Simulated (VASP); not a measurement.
Runs of VASP 6.6.1 on AcAgGe. The structure is that of space group P-6m2 (No. 187), or close to it. The cells are those of the table. 

```csv
task,cell,k mesh,cutoff (eV),gap on the mesh (eV),pressure (GPa)
relaxation of shape and atoms at fixed volume,"relaxed from a = 4.683, b = 4.683, c = 4.644 Å, angles 90.0, 90.0, 120.0°, 3 atoms",6 × 6 × 4,500,none,-7.7
single point,"a = 4.472, b = 4.472, c = 4.816 Å, angles 90.0, 90.0, 120.0°, 3 atoms",6 × 6 × 4,520,none,-4.5
relaxation of shape and atoms at fixed volume,"relaxed from a = 4.603, b = 4.603, c = 4.565 Å, angles 90.0, 90.0, 120.0°, 3 atoms",6 × 6 × 4,500,none,-5.6
relaxation of shape and atoms at fixed volume,"relaxed from a = 4.541, b = 4.541, c = 4.436 Å, angles 90.0, 90.0, 120.0°, 3 atoms",8 × 8 × 8,500,none,-2.6
relaxation of shape and atoms at fixed volume,"relaxed from a = 4.492, b = 4.492, c = 4.372 Å, angles 90.0, 90.0, 120.0°, 3 atoms",8 × 8 × 8,600,none,-0.3
relaxation of shape and atoms at fixed volume,"relaxed from a = 4.436, b = 4.436, c = 4.291 Å, angles 90.0, 90.0, 120.0°, 3 atoms",8 × 8 × 8,500,none,3.0
single point,"a = 4.535, b = 4.535, c = 4.448 Å, angles 90.0, 90.0, 120.0°, 3 atoms",8 × 8 × 8,500,none,(a)
```

Alike in all rows: level PBEsol; potentials or basis VASP PAW PBE potentials, release 64 (Ac, Ag, Ge_d); no spin polarisation; smearing gaussian 0.05 eV.

Q: Fill in the values left out.

A: (a) -2.7.

Caveats: the PAW data sets were made with another functional, which shifts forces and pressure a little; spin-orbit coupling is left out, which moves the levels of the heavy elements; the cell stands under tension (at least some runs).

A k mesh can miss the band edges, and the runs leave out spin-orbit coupling on Ac, Ag, Ge.

A gap of «none» marks levels without a gap at the run's occupations.

Wall-clock times with 3 atoms in the input: PBEsol single point (2 runs), 38 s to 2.6 min each; PBEsol cell relaxation (5 runs), 82 s to 4.5 min each. They ran on one MPI rank of Intel Xeon 8259CL or Intel Xeon Platinum 8259CL (Skylake/Cascade Lake). Launch command: `mpirun -np 1 vasp_std > vasp.out`. This isn't a like-for-like benchmark. The hosts were shared with other jobs, which can slow a run.
